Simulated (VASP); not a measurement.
A run of VASP 6.6.1 is set up as follows.

File INCAR:

```
  PREC = Accurate
  ENCUT = 520
  EDIFF = 1E-6
  ISMEAR = 0
  SIGMA = 0.1
  LREAL = False
  LASPH = True
  NELM = 100
  ALGO = Normal
  ISIF = 2
  LWAVE = False
  LCHARG = True
  GGA = PE
  LELF = True
  LVHAR = True
  NBANDS = 38
```

Contents of KPOINTS:

```
Automatic mesh
0
Gamma
  10 10 10
```

Contents of POSCAR:

```
TaW2N4
1.0
   -2.1259304941      2.1259304941      4.1795428233
    2.1259304941     -2.1259304941      4.1795428233
    2.1259304941      2.1259304941     -4.1795428233
Ta W N
1 2 4
Direct
    0.0000000000      0.0000000000      0.0000000000
    0.2500000000      0.7500000000      0.5000000000
    0.7500000000      0.2500000000      0.5000000000
    0.7394514041      0.7394514041      0.0000000000
    0.2605485959      0.2605485959      0.0000000000
    0.0000000000      0.5000000000      0.5000000000
    0.5000000000      0.0000000000      0.5000000000
```

Potentials or basis: VASP PAW PBE potentials, release 64 (Ta_pv, W_sv, N).

Launch:

```console
$ cat potpaw_PBE.64/Ta_pv/POTCAR potpaw_PBE.64/W_sv/POTCAR potpaw_PBE.64/N/POTCAR > POTCAR
$ mpirun -np 1 vasp_std > vasp.out
```

**Question.** Predict the band gap on the k mesh.

**Answer.** Zero (an odd number of electrons rules out a gap without spin polarisation).

**Question.** What does it give for the pressure?

**Answer.** 1.1 GPa.

Forces on the atoms (eV/Å):
```
Ta   0.000  0.000  0.000
W    0.000  0.000  0.000
W    0.000  0.000  0.000
N    0.000  0.000 -0.033
N    0.000  0.000  0.033
N    0.000  0.000  0.000
N    0.000  0.000  0.000
```

Caveat: spin-orbit coupling is left out, which moves the levels of the heavy elements; an odd number of electrons without spin polarisation forces a metal; a magnetic or distorted state may lie lower.

Cost: the PBE single point behind this (7 atoms in its input) took 3.4 min of wall time on one MPI rank of Intel Xeon 6975P-C (Granite Rapids). The host was shared, so the time is rough.
